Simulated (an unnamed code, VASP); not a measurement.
# Two plane-wave programs on GaP

```
CELL_PARAMETERS angstrom
4.05003 0.00000 0.00000
-2.02502 3.50743 0.00000
2.02502 -1.16914 3.12911
ATOMIC_POSITIONS crystal
Ga 0.00212 0.99788 0.99364
P 0.74788 0.25212 0.75636
```

Change from the starting cell: band edges of the strained film's bulk.

Alike in both runs: task single point; functional PBE; k mesh 9 × 9 × 9; occupations gaussian, width 0.02 eV; no spin polarisation.

|  | VASP | unnamed code |
| --- | --- | --- |
| version | VASP 6.6.1 | unnamed code |
| potentials or method | VASP PAW PBE potentials, release 64 (Ga_d, P) | scalar-relativistic, plane waves, PAW |
| plane-wave cutoff (eV) | 500 | 420 |
| valence electrons in the cell | 18 | 18 |

|  | VASP | unnamed code | unnamed code less VASP |
| --- | --- | --- | --- |
| gap on the k mesh at the Fermi level (eV) | 0.77 | 0.77 | +0.006 |
| least direct gap on the mesh (eV) | 0.83 | 0.84 | +0.004 |
| pressure (GPa) | -4.1 | -4.1 | +0.01 |
| traceless stress, the component that is largest in VASP (GPa) | 4.15 | 4.16 | +0.018 |

Run times:

|  | VASP | unnamed code |
| --- | --- | --- |
| wall time | not given | 4.1 s |
| run on | 1 core | 1 thread |
| processor | Intel Xeon 8259CL | Intel Xeon 6975P-C (Granite Rapids) |
| launch command | `mpirun -np 1 vasp_std > vasp.out` | `dft run input.yaml --threads 1 --pin off --max-ram 2560MiB --backend cpu --events-out ev --progress --plain --runs-dir out` |

Each time is that of a single run on a shared host, so it is rough. A time includes anything else that the run computed. The unnamed code was a development build.
